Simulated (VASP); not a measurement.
**Bi: electric field gradients with r2SCAN**

The system is Bi.

```
Bi
1.0
     2.27300    1.31232    3.95400
    -2.27300    1.31232    3.95400
     0.00000   -2.62463    3.95400
Bi
2
Direct
  0.23389 0.23389 0.23389
  0.76611 0.76611 0.76611
```

```json
{"Program": "VASP 6.6.1", "Task": "electric field gradients", "Functional": "r2SCAN", "Potentials or basis": "VASP PAW PBE potentials, release 64 (Bi_d)", "Cutoff": "440 eV", "k mesh": "11 × 11 × 11", "Occupations": "fermi-dirac, width 0.03 eV", "Spin": "no spin polarisation", "Dipole correction": "no", "Further INCAR settings": "ALGO = Normal; EDIFF = 1e-08; NBANDS = 22"}
```

```
Pressure                                : 0.9 GPa
Largest force                           : 0.017 eV/Å
Band gap on the k mesh                  : zero (bands 15 and 16 overlap by 0.03 eV)
Largest electric field gradient by atom : Bi -61.8 V/Å²
```

Forces on the atoms (eV/Å):
```
Bi   0.000  0.000  0.017
Bi   0.000  0.000 -0.017
```

Stress tensor (GPa, compression positive):
```
0.72 0.00 0.00
0.00 0.72 0.00
0.00 0.00 1.30
```

Levels at points of the mesh, in eV from the Fermi level:
```tsv
k point	band 11	band 12	band 13	band 14	band 15	band 16	band 17	band 18	band 19	band 20
(0.00, 0.00, 0.00)	-13.68	-7.66	-1.63	-1.39	-1.39	2.55	3.05	3.05	6.08	6.18
```

Electric field gradients, principal values (V/Å²):
| atom | least | middle | greatest (by size) |
| --- | --- | --- | --- |
| 1 Bi | 30.890 | 30.890 | -61.780 |
| 2 Bi | 30.890 | 30.890 | -61.780 |

Run time: 12 min on 1 thread of Oxide Virtual Turin-like Processor, on a shared host, peak memory 0.24 GiB.

Caveat: without QUAD_EFG the Cq values of the log hold for a quadrupole moment of 1 mb, not for the nuclei; the PAW data sets were made with another functional, which shifts forces and pressure a little; spin-orbit coupling is left out, which moves the levels of the heavy elements.
